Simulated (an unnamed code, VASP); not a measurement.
CuI: VASP beside the unnamed code

Contents of INCAR:

```
  PREC = Accurate
  ENCUT = 600
  EDIFF = 1E-6
  ISMEAR = 0
  SIGMA = 0.1
  LREAL = False
  LASPH = True
  NELM = 60
  ALGO = Normal
  ISIF = 3
  LWAVE = False
  LCHARG = False
  GGA = PE
  IBRION = 2
  NSW = 80
  EDIFFG = -0.025
```

File KPOINTS:

```
regular mesh
0
Gamma
  2 2 2
```

POSCAR

```
CuI
1.0
    7.4048476895      0.0321075131      0.0216943891
    0.0321075131      7.6427056966     -0.0492361210
    0.0216943891     -0.0492361210      7.5397529683
Cu I
6 6
Direct
    0.7564791011      0.5119012139     -0.0057283748
    0.5027901245     -0.0020587188      0.7448448372
   -0.0092903172      0.7512057660      0.5052732059
    0.0027169543      0.2539081206      0.4900238078
    0.2592722607      0.4870304941     -0.0028774608
    0.4987295413     -0.0015976157      0.2544856870
    0.5037111806      0.7575502124      0.0044495443
    0.7387595810      0.0040017165      0.5004214041
   -0.0100278445      0.4989602654      0.7546729808
    0.2517968029     -0.0054221704      0.5017634305
    0.0041458000      0.4990978719      0.2524324551
    0.5009168153      0.2454228440      0.0002384830
```

Input for the unnamed code:

```yaml
crystal:
  lattice:
    - [7.4048476895, 0.0321075131, 0.0216943891]
    - [0.0321075131, 7.6427056966, -0.049236121]
    - [0.0216943891, -0.049236121, 7.5397529683]
  atoms:
    - { symbol: Cu, position: [0.7564791011, 0.5119012139, -0.0057283748] }
    - { symbol: Cu, position: [0.5027901245, -0.0020587188, 0.7448448372] }
    - { symbol: Cu, position: [-0.0092903172, 0.751205766, 0.5052732059] }
    - { symbol: Cu, position: [0.0027169543, 0.2539081206, 0.4900238078] }
    - { symbol: Cu, position: [0.2592722607, 0.4870304941, -0.0028774608] }
    - { symbol: Cu, position: [0.4987295413, -0.0015976157, 0.254485687] }
    - { symbol: I, position: [0.5037111806, 0.7575502124, 0.0044495443] }
    - { symbol: I, position: [0.738759581, 0.0040017165, 0.5004214041] }
    - { symbol: I, position: [-0.0100278445, 0.4989602654, 0.7546729808] }
    - { symbol: I, position: [0.2517968029, -0.0054221704, 0.5017634305] }
    - { symbol: I, position: [0.0041458, 0.4990978719, 0.2524324551] }
    - { symbol: I, position: [0.5009168153, 0.245422844, 0.000238483] }
basis:
  ecutwfc: 420
kpoints:
  mp_grid: { grid: [2, 2, 2] }
hamiltonian:
  xc: pbe
scf:
  occupations: { method: gaussian, width: 0.1 }
  lower_state_search: "off"
output:
  forces: true
  stress: true
  eigenvalues: true
relax:
  adjacent_minimum: "off"
  f_tol: 0.025
  max_steps: 60
  cell: { stress_tol: 0.25 }
```

Change from the starting cell: cell x1, atoms moved at random (sigma 0.05 Å) and cell strained at random (1.5 %), then relaxed without symmetry.

Alike in both runs: task relaxation of cell and atoms; functional PBE; k mesh 2 × 2 × 2; occupations gaussian, width 0.1 eV; no spin polarisation.

|  | VASP | unnamed code |
| --- | --- | --- |
| version | VASP 6.6.1 | unnamed code |
| potentials or method | VASP PAW PBE potentials, release 64 (Cu, I), cutoff 600 eV | scalar-relativistic, plane waves, PAW |
| valence electrons in the cell | 108 | 216 |

```csv
,VASP,unnamed code,unnamed code less VASP
"gap on the k mesh at the Fermi level, each at its own relaxed structure (eV)",1.18,1.18,-0.004
relaxed volume (Å³/atom),35.58,35.46,-0.124
relaxed cell length with the largest relative difference (Å),7.535,7.523,-0.0118
```

VASP's potentials hold 108 valence electrons a cell and the unnamed code's 216, so a difference there can come from the potentials and not from the codes.

The k mesh is coarse, so the values compare programs but aren't converged. Neither program's run includes spin-orbit coupling.

Cost of the runs:

- unnamed code: 44 s of wall time on 4 threads of an Arm Neoverse V2, started by `dft run input.yaml --threads 4 --pin off --max-ram 8192MiB --backend cpu --events-out ev --progress --plain --runs-dir out`.

Each time is that of a single run on a shared host, so it is rough. The unnamed code's time covers its whole relaxation, of 4 steps. The unnamed code was a development build.
